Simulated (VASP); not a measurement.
Here is a VASP 6.6.1 calculation.

The input INCAR:

```
  ALGO = Normal
  EDIFF = 1E-6
  ENCUT = 500
  GGA = PE
  GGA_COMPAT = F
  ISIF = 2
  ISMEAR = 0
  LASPH = T
  LCHARG = F
  LREAL = F
  LWAVE = F
  NBANDS = 32
  NELM = 120
  PREC = Accurate
  SIGMA = 0.1
```

Contents of KPOINTS:

```
k-points
0
Gamma
  4 4 4
```

File POSCAR:

```
Ti4H
1.0
    3.9258376700      0.0000000000      0.0000000000
    0.0000000000      3.9258376700      0.0000000000
    0.0000000000      0.0000000000      3.9258376700
Ti H
4 1
Direct
    0.5000000000      0.5000000000      0.5000000000
    0.0000000000      0.5000000000      0.5000000000
    0.5000000000      0.0000000000      0.5000000000
    0.5000000000      0.5000000000      0.0000000000
    0.0000000000      0.0000000000      0.0000000000
```

Potentials or basis: VASP PAW PBE potentials, release 64 (Ti_sv, H).

Command:

```bash
$ cat potpaw_PBE.64/Ti_sv/POTCAR potpaw_PBE.64/H/POTCAR > POTCAR
$ mpirun -np 1 vasp_std > vasp.out
```

(1) Estimate the pressure.

(2) What does it give for the band gap on the k mesh?

Answers

(1) 62.6 GPa.

(2) zero (an odd number of electrons rules out a gap without spin polarisation).

Caveat: the k points lie up to 0.40 Å⁻¹ apart, too coarse for converged energies and pressures of a metal; atoms lie so close that the PAW spheres overlap strongly, which falsifies energies and pressures.

The PBE single point behind this (5 atoms in its input) needed 35 s (wall time) on one MPI rank of Intel Xeon (Emerald Rapids). The host was shared with other jobs, which can slow a run.
